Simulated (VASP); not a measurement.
A run of VASP 6.6.1 is set up as follows.

POSCAR

```
BN
1.0
    2.5539396017      0.0000000000      0.0000000000
   -1.2769698009      2.2117765748      0.0000000000
    0.0000000000      0.0000000000      4.2268550000
B N
2 2
Direct
    0.6666666700      0.3333333300      0.9997240000
    0.3333333300      0.6666666700      0.4997240000
    0.6666666700      0.3333333300      0.6252760000
    0.3333333300      0.6666666700      0.1252760000
```

Contents of INCAR.step1:

```
PREC = Accurate
ENCUT = 660
ISMEAR = 0
SIGMA = 0.1
LREAL = False
LASPH = True
NELM = 120
NBANDS = 16
GGA = PE
ALGO = Normal
EDIFF = 1E-5
LWAVE = True
LCHARG = False
GGA_COMPAT = False
```

Contents of INCAR.step2:

```
PREC = Accurate
ENCUT = 660
EDIFF = 1E-6
ISMEAR = 0
SIGMA = 0.1
LREAL = False
LASPH = True
NELM = 120
ALGO = Normal
ISIF = 2
LWAVE = False
LCHARG = False
METAGGA = R2SCAN
LMIXTAU = True
NBANDS = 16
ISTART = 1
GGA_COMPAT = False
```

The input KPOINTS:

```
regular mesh
0
Gamma
  12 12 4
```

Potentials or basis: VASP PAW PBE potentials, release 64 (B, N).

The run is started by

```bash
$ cat potpaw_PBE.64/B/POTCAR potpaw_PBE.64/N/POTCAR > POTCAR
$ cp INCAR.step1 INCAR
$ mpirun -np 1 vasp_std > vasp.out
$ cp INCAR.step2 INCAR
$ mpirun -np 1 vasp_std > vasp.out
```

(1) Predict the band gap on the k mesh.

(2) Estimate the pressure.

Answers

(1) 5.72 eV (least direct gap 8.92 eV).

(2) -3.6 GPa.

Caveat: the cell stands under tension; the PAW data sets were made with another functional, which shifts forces and pressure a little.

Cost: the r2SCAN single point behind this (4 atoms in its input) needed 71 s (wall time) on one MPI rank of Intel Xeon 8481C. The host was shared with other jobs.
